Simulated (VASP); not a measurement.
# Li (P6_3/mmc) in VASP: notebook

Li is run at these levels: PBE; tasks: single point, relaxation of cell and atoms.

All numbers are computed with VASP 6.6.1; they aren't measurements. Logs are shortened: lines on timing, memory, paths and dates and some standing lists are left out, and cuts for length are marked.

## (1) The cell of the first run

It takes space group P6_3/mmc (No. 194, hexagonal). The conventional cell has a = 3.058 Å, b = 3.058 Å, c = 10.028 Å, α = 90.00°, β = 90.00°, γ = 120.00°. Li (site symmetry -3m) has 12 Li at 3.06 to 3.07 Å within 4.0 Å. Li (site symmetry -6m2) has 12 Li at 3.06 to 3.07 Å within 4.0 Å.

This isn't the form of Li at room conditions, which is bcc.

## (2) Single point, PBE

INCAR

```
  ALGO = Normal
  EDIFF = 1E-6
  ENCUT = 520
  GGA = PE
  ISIF = 2
  ISMEAR = 0
  LASPH = True
  LCHARG = False
  LREAL = False
  LWAVE = False
  NBANDS = 14
  NELM = 100
  PREC = Accurate
  SIGMA = 0.1
```

KPOINTS

```
k-points
0
Gamma
  15 15 4
```

POSCAR

```
Li
1.0
    3.0582355250      0.0000000000      0.0000000000
   -1.5291177625      2.6485096554      0.0000000000
    0.0000000000      0.0000000000     10.0280565388
Li
4
Direct
    0.0000000000      0.0000000000      0.0000000000
    0.3333333333      0.6666666667      0.2500000000
    0.0000000000      0.0000000000      0.5000000000
    0.6666666667      0.3333333333      0.7500000000
```

Potentials or basis: VASP PAW PBE potentials, release 64 (Li_sv).

On the command line:

```bash
$ cat potpaw_PBE.64/Li_sv/POTCAR > POTCAR
$ mpirun -np 1 vasp_std > vasp.out
```

OUTCAR:

```text
EDIFF = 1E-6
   ENCUT = 520
   GGA = PE
   ISIF = 2
   ISMEAR = 0
   LASPH = True
   LREAL = False
   NELM = 100
   PREC = Accurate

 ion  position               nearest neighbor table
   1  0.000  0.000  0.000-
   2  0.333  0.667  0.250-
   3  0.000  0.000  0.500-
   4  0.667  0.333  0.750-

  LATTYP: Found a hexagonal cell.
 ALAT       =     3.0582355250
 C/A-ratio  =     3.2790334351

  Lattice vectors:

 A1 = (   3.0582355250,   0.0000000000,   0.0000000000)
 A2 = (  -1.5291177625,   2.6485096554,   0.0000000000)
 A3 = (   0.0000000000,   0.0000000000,  10.0280565388)

Analysis of symmetry for initial positions (statically):
=====================================================================
 Subroutine PRICEL returns:
 Original cell was already a primitive cell.

 Routine SETGRP: Setting up the symmetry group for a
 hexagonal supercell.

 Subroutine GETGRP returns: Found 24 space group operations
 (whereof 12 operations were pure point group operations)
 out of a pool of 24 trial point group operations.

The static configuration has the point symmetry D_3d.
 The point group associated with its full space group is D_6h.

Analysis of symmetry for dynamics (positions and initial velocities):
=====================================================================
 Subroutine PRICEL returns:
 Original cell was already a primitive cell.

 Routine SETGRP: Setting up the symmetry group for a
 hexagonal supercell.

 Subroutine GETGRP returns: Found 24 space group operations
 (whereof 12 operations were pure point group operations)
 out of a pool of 24 trial point group operations.

The dynamic configuration has the point symmetry D_3d.
 The point group associated with its full space group is D_6h.

 Subroutine INISYM returns: Found 24 space group operations
 (whereof 12 operations are pure point group operations),
 and found     1 'primitive' translations

----------------------------------------------------------------------------------------

                                     Primitive cell

  volume of cell :      81.2249

  direct lattice vectors                    reciprocal lattice vectors
     3.058235525  0.000000000  0.000000000     0.326985934  0.188785417  0.000000000
    -1.529117763  2.648509655  0.000000000     0.000000000  0.377570834  0.000000000
     0.000000000  0.000000000 10.028056539     0.000000000  0.000000000  0.099720220

  length of vectors
     3.058235525  3.058235525 10.028056539     0.377570834  0.377570834  0.099720220

  position of ions in fractional coordinates (direct lattice)
     0.000000000  0.000000000  0.000000000
     0.333333333  0.666666667  0.250000000
     0.000000000  0.000000000  0.500000000
     0.666666667  0.333333333  0.750000000

  ion indices of the primitive-cell ions
   primitive index   ion index
                 1           1
                 2           2
                 3           3
                 4           4

----------------------------------------------------------------------------------------

 KPOINTS: k-points

Automatic generation of k-mesh.
 Grid dimensions read from file:
 generate k-points for:   15   15    4

 Generating k-lattice:

  Cartesian coordinates                     Fractional coordinates (reciprocal lattice)
     0.021799062  0.012585694  0.000000000     0.066666667  0.000000000  0.000000000
     0.000000000  0.025171389  0.000000000     0.000000000  0.066666667  0.000000000
     0.000000000  0.000000000  0.024930055     0.000000000  0.000000000  0.250000000

  Length of vectors
     0.025171389  0.025171389  0.024930055

  Shift w.r.t. Gamma in fractional coordinates (k-lattice)
     0.000000000  0.000000000  0.000000000

 Subroutine IBZKPT returns following result:
 ===========================================

 Found     81 irreducible k-points:

 Following reciprocal coordinates:
            Coordinates               Weight
  0.000000  0.000000  0.000000      1.000000
  0.066667  0.000000  0.000000      6.000000
  0.133333  0.000000  0.000000      6.000000
  0.200000  0.000000  0.000000      6.000000
  0.266667  0.000000  0.000000      6.000000
  0.333333  0.000000  0.000000      6.000000
[... 16 lines left out ...]
  0.333333  0.200000  0.000000     12.000000
  0.400000  0.200000  0.000000      6.000000
 [... further k-points ...]
   k-points           NKPTS =     81   k-points in BZ     NKDIM =     81   number of bands    NBANDS=     14
   number of dos      NEDOS =    301   number of ions     NIONS =      4
   total plane-waves  NPLWV =  46080
   dimension x,y,z NGX =    24 NGY =   24 NGZ =   80
   dimension x,y,z NGXF=    48 NGYF=   48 NGZF=  160
   ions per type =               4
   NGX,Y,Z   is equivalent  to a cutoff of  13.05, 13.05, 13.26 a.u.
   NGXF,Y,Z  is equivalent  to a cutoff of  26.09, 26.09, 26.52 a.u.
 SYSTEM =  unknown system
   PREC   = accura    normal or accurate (medium, high low for compatibility)
   ISTART =      0    job   : 0-new  1-cont  2-samecut
   ICHARG =      2    charge: 1-file 2-atom 10-const
   ISPIN  =      1    spin polarized calculation?
   LNONCOLLINEAR =      F non collinear calculations
   LSORBIT =      F    spin-orbit coupling
   LASPH  =      T    aspherical Exc in radial PAW
   ENCUT  =  520.0 eV  38.22 Ry    6.18 a.u.   5.69  5.69 18.65*2*pi/ulx,y,z
   NELM   =    100;   NELMIN=  2; NELMDL= -5     # of ELM steps
   EDIFF  = 0.1E-05   stopping-criterion for ELM
   LREAL  =      F    real-space projection
   EDIFFG = 0.1E-04   stopping-criterion for IOM
   NSW    =      0    number of steps for IOM
   IBRION =     -1    ionic relax: 0-MD 1-quasi-New 2-CG
   NFREE  =      0    steps in history (QN), initial steepest desc. (CG)
   ISIF   =      2    stress and relaxation
   ISYM   =      2    0-nonsym 1-usesym 2-fastsym
   POTIM  = 0.5000    time-step for ionic-motion
   TEBEG  =    0.0;   TEEND  =   0.0 temperature during run
   PSTRESS=    0.0 pullay stress
   NELECT =      12.0000    total number of electrons
   NUPDOWN=      -1.0000    fix difference up-down
   EMIN   =  10.00;   EMAX   =-10.00  energy-range for DOS
   EFERMI =   0.00;   METHOD = LEGACY
   ISMEAR =     0;   SIGMA  =   0.10  broadening in eV -4-tet -1-fermi 0-gaus
   EFERMI_NEDOS =   21; number of points for ismear=-14 and -15
   IALGO  =     38    algorithm
   IMIX   =      4    mixing-type and parameters
     AMIX     =   0.40;   BMIX     =  1.00
     AMIX_MAG =   1.60;   BMIX_MAG =  1.00
  volume/ion in A,a.u.               =      20.31       137.03
  Fermi-wavevector in a.u.,A,eV,Ry     =   0.865444  1.635451 10.190666  0.748993
  Thomas-Fermi vector in A             =   1.983688
   LORBIT       =      0    0 simple, 1 ext, 2 COOP (PROOUT), +10 PAW based schemes
   GGA     = PE    functional components
   LHFCALC =     F    Hartree Fock is set to
   AEXX    =    0.0000 exact exchange contribution
   IVDW    =     0    specifies the selected vdW correction
   LEPSILON=     F    determine dielectric tensor
   LRPA    =     F    only Hartree local field effects (RPA)
 non-spin polarized calculation
 Gauss-broadening in eV      SIGMA  =   0.10
  energy-cutoff  :      520.00
  volume of cell :       81.22
 maximum number of plane-waves:      2210
 NGX is ok and might be reduce to    24
   NGX = 11   NGY = 11   NGZ = 37

 number of electron      11.9999999 magnetization

 Free energy of the ion-electron system (eV)
  ---------------------------------------------------
  ext. energy  EPLUGINS =         0.00000000
  ---------------------------------------------------
  free energy    TOTEN  =        -7.62735378 eV

  energy without entropy =       -7.61689832  energy(sigma->0) =       -7.62212605

 E-fermi :   0.6256     XC(G=0):  -7.0398

 val. band max:        0.6250818236   @ k =   0.4000   0.1333   0.0000
 cond. band min:       0.6329425457   @ k =   0.4000   0.0000   0.0000
 fundamental gap:      0.0078607221
 Fermi energy:         0.6256119644

 k-point     1 :       0.0000    0.0000    0.0000
  band No.  band energies     occupation
      1     -45.9115      2.00000
      2     -45.9029      2.00000
      3     -45.9025      2.00000
      4     -45.8939      2.00000
      5      -2.9382      2.00000
      6      -1.8313      2.00000
      7      -1.8303      2.00000
      8       0.5826      1.45675
      9       3.5072      0.00000
     10       8.5216      0.00000
     11       8.5263      0.00000
     12      13.1745      0.00000
     13      13.1746      0.00000
     14      13.7492      0.00000

 k-point     2 :       0.0667    0.0000    0.0000
  band No.  band energies     occupation
      1     -45.9108      2.00000
      2     -45.9024      2.00000
      3     -45.9020      2.00000
      4     -45.8936      2.00000
      5      -2.8674      2.00000
      6      -1.7585      2.00000
      7      -1.7576      2.00000
      8       0.6761      0.47563
      9       3.5348      0.00000
     10       8.5546      0.00000
     11       8.5629      0.00000
     12      12.3550      0.00000
     13      12.5753      0.00000
     14      13.3739      0.00000

 k-point     3 :       0.1333    0.0000    0.0000
  band No.  band energies     occupation
      1     -45.9089      2.00000
      2     -45.9010      2.00000
      3     -45.9006      2.00000
      4     -45.8926      2.00000
      5      -2.6548      2.00000
      6      -1.5402      2.00000
      7      -1.5393      2.00000
      8       0.9561      0.00000
      9       3.6128      0.00000
     10       8.6095      0.00000
     11       8.6505      0.00000
     12      10.8693      0.00000
     13      11.6789      0.00000
     14      11.9114      0.00000
[... 324 lines left out ...]
 k-point    23 :       0.3333    0.2000    0.0000
  band No.  band energies     occupation
      1     -45.8926      2.00000
      2     -45.8904      2.00000
      3     -45.8900      2.00000
      4     -45.8879      2.00000
      5       0.5210      1.86106
      6       1.4645      0.00000
      7       1.5164      0.00000
      8       2.9036      0.00000
      9       4.3893      0.00000
     10       4.5759      0.00000
     11       5.0631      0.00000
     12       5.3021      0.00000
     13       6.1753      0.00000
     14       7.7467      0.00000

 k-point    24 :       0.4000    0.2000    0.0000
  band No.  band energies     occupation
      1     -45.8916      2.00000
      2     -45.8900      2.00000
      3     -45.8896      2.00000
      4     -45.8881      2.00000
      5       1.1869      0.00000
      6       1.6646      0.00000
      7       1.9421      0.00000
      8       2.3722      0.00000
      9       3.9283      0.00000
     10       4.0311      0.00000
     11       5.1286      0.00000
     12       5.9756      0.00000
     13       6.1683      0.00000
     14       6.8409      0.00000

 [... further k-points ...]
[... 5 lines left out ...]
  --------------------------------------------------------------------------------------
  -------------------------------------------------------------------------------------
  Total       -0.0648402     -0.0648402     -0.0616233      0.0000000      0.0000000      0.0000000
  in kB       -1.2789866     -1.2789866     -1.2155322      0.0000000      0.0000000      0.0000000
  external PRESSURE =      -1.2578351 kB  Pullay stress =       0.0000000 kB

 VOLUME and BASIS-vectors are now :
 -----------------------------------------------------------------------------
  energy-cutoff  :      520.00
  volume of cell :       81.22
      direct lattice vectors                 reciprocal lattice vectors
     3.058235525  0.000000000  0.000000000     0.326985934  0.188785417  0.000000000
    -1.529117763  2.648509655  0.000000000     0.000000000  0.377570834  0.000000000
     0.000000000  0.000000000 10.028056539     0.000000000  0.000000000  0.099720220

 POSITION                                       TOTAL-FORCE (eV/Angst)
 -----------------------------------------------------------------------------------
      0.00000      0.00000      0.00000         0.000000     -0.000000      0.000000
     -0.00000      1.76567      2.50701        -0.000000      0.000000     -0.000000
      0.00000      0.00000      5.01403         0.000000     -0.000000      0.000000
      1.52912      0.88284      7.52104         0.000000     -0.000000      0.000000
 -----------------------------------------------------------------------------------
    total drift:                               -0.000000      0.000000     -0.000000

  FREE ENERGIE OF THE ION-ELECTRON SYSTEM (eV)
  ---------------------------------------------------
  free  energy   TOTEN  =        -7.6273537849 eV

  energy  without entropy=       -7.6168983171  energy(sigma->0) =       -7.62212605
```

Wall time 31 s (1 thread of Intel Xeon 6975P-C (Granite Rapids), shared host); peak memory 0.21 GiB.

Results:

- Free energy: -7.6274 eV
- Band gap on the k mesh: zero (bands 6 and 7 overlap by 4.03 eV)

Levels at points of the mesh, in eV from the Fermi level:
| k point | band 4 | band 5 | band 6 | band 7 | band 8 | band 9 |
| --- | --- | --- | --- | --- | --- | --- |
| (0.00, 0.00, 0.00) | -46.52 | -3.56 | -2.46 | -2.46 | -0.04 | 2.88 |
| (0.00, 0.00, 0.50) | -46.52 | -3.29 | -3.29 | -1.13 | -1.13 | 4.63 |

Caveat: the cutoff is under 1.25 times the usual one of these potentials, so pressure, stress and relaxed cells hold a basis-set (Pulay) error.

## (3) Relaxation of cell and atoms, PBE

INCAR

```
SYSTEM = Li
PREC = Accurate
ENCUT = 600
EDIFF = 1E-7
ISMEAR = 0
SIGMA = 0.1
LREAL = .False.
LASPH = .True.
NELM = 100
ALGO = Fast
ISIF = 3
LWAVE = .False.
LCHARG = .False.
GGA = PE
IBRION = 2
NSW = 80
EDIFFG = -0.01
```

KPOINTS

```
regular mesh
0
Gamma
  15 15 4
  0 0 0
```

POSCAR is that of step 2.

Potentials or basis: VASP PAW PBE potentials, release 64 (Li_sv).

On the command line:

```bash
$ cat potpaw_PBE.64/Li_sv/POTCAR > POTCAR
$ mpirun -np 1 vasp_std > vasp.out
```

Run time: 83 s. Hardware: 1 thread of Intel Xeon 6975P-C (Granite Rapids), shared host; peak memory 0.23 GiB.

It converged, with:

| Quantity | Value |
| --- | --- |
| Free energy | -7.6269 eV |
| Relaxed volume | 20.05 Å³/atom |
| Relaxed cell | a = 3.045 Å, b = 3.045 Å, c = 9.987 Å, α = 90.00°, β = 90.00°, γ = 120.00° |
| Space group after relaxing (to 0.1 Å) | P6_3/mmc (No. 194) |
| Energy gained by relaxing | 0.1 meV/atom |
| Ionic steps | 3 |
| Pressure after relaxing | 0.0 GPa |
| Band gap on the k mesh | zero (bands 6 and 7 overlap by 4.05 eV) |

The path:
```csv
step,energy change (eV),largest force (eV/Å),pressure (GPa),volume (Å³)
1,0.0000,0.0000,-0.17,81.22
2,-0.0002,0.0000,-0.13,80.97
3,-0.0006,0.0000,-0.01,80.21
```

Final structure:
```xyz
4
Lattice="3.0453 0.0000 0.0000 -1.5226 2.6373 0.0000 0.0000 0.0000 9.9868" Properties=species:S:1:pos:R:3 pbc="T T T"
Li   -1.5226    2.6373    0.0000
Li    0.0000    1.7582    2.4967
Li   -1.5226    2.6373    4.9934
Li    1.5226    0.8791    7.4901
```

Levels at points of the mesh, in eV from the Fermi level:
```csv
k point,band 3,band 4,band 5,band 6,band 7,band 8,band 9,band 10
"(0.00, 0.00, 0.00)",-46.50,-46.49,-3.58,-2.47,-2.47,-0.05,2.92,7.97
"(0.00, 0.00, 0.50)",-46.50,-46.50,-3.30,-3.30,-1.14,-1.14,4.68,4.68
```

Caveat: the cutoff is under 1.25 times the usual one of these potentials, so pressure, stress and relaxed cells hold a basis-set (Pulay) error.
